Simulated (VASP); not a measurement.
Write the native input for VASP 6.6.1 that does the following.

```
Task                   : relaxation of cell and atoms
Functional             : PBEsol
Potentials or basis    : VASP PAW PBE potentials, release 64 (Ni, O, S)
Cutoff                 : 700 eV
k mesh                 : 12 × 12 × 1
Occupations            : fermi-dirac, width 0.02 eV
Spin                   : no spin polarisation
Dipole correction      : yes
Further INCAR settings : ALGO = Normal; EDIFF = 1e-07; NELMDL = -8; IBRION = 2; EDIFFG = -0.005; NSW = 80; ISIF = 3
```

The structure of NiSO lies in POSCAR:

```
NiSO
1.0
    3.0900850705      0.0000000000      0.0000000000
   -1.5450425353      2.6760921709      0.0000000000
    0.0000000000      0.0000000000     28.7292417592
Ni O S
1 1 1
Direct
    0.0000000000      0.0000000000      0.3172237342
    0.3333333333      0.6666666667      0.3483902844
    0.6666666667      0.3333333333      0.2741949825
```

The input as run:

INCAR

```
ALGO = Normal
DIPOL = 0.5 0.5 0.313
EDIFF = 1E-7
EDIFFG = -0.005
ENCUT = 700
GGA = PS
GGA_COMPAT = False
IBRION = 2
IDIPOL = 3
ISIF = 3
ISMEAR = -1
LASPH = True
LATTICE_CONSTRAINTS = .TRUE. .TRUE. .FALSE.
LCHARG = False
LDIPOL = True
LREAL = False
LWAVE = False
NELM = 120
NELMDL = -8
NELMIN = 4
NSW = 80
PREC = Accurate
SIGMA = 0.02
```

KPOINTS

```
k-points
0
Gamma
  12 12 1
```

Potentials or basis: VASP PAW PBE potentials, release 64 (Ni, O, S).

Command:

```sh
$ cat potpaw_PBE.64/Ni/POTCAR potpaw_PBE.64/O/POTCAR potpaw_PBE.64/S/POTCAR > POTCAR
$ mpirun -np 1 vasp_std > vasp.out
```

Results of the run:

| Property | Result |
| --- | --- |
| Relaxed cell | a = 3.045 Å, b = 3.045 Å, c = 28.729 Å, α = 90.00°, β = 90.00°, γ = 120.00° |
| Space group after relaxing (to 0.1 Å) | P3m1 (No. 156) |
| Energy gained by relaxing | 8.8 meV/atom |
| Ionic steps | 16 |
| Largest force after relaxing | 0.003 eV/Å |
| Band gap on the k mesh | 0.30 eV (least direct gap 0.92 eV) |

Caveat: the relaxation moved the vacuum too, so the length across it says nothing of the material; the PAW data sets were made with another functional, which shifts forces and pressure a little; the run has no spin polarisation.

Run time: 15 min on 1 thread of Intel(R) Xeon(R) 6975P-C (Granite Rapids), on a shared host, peak memory 0.57 GiB.
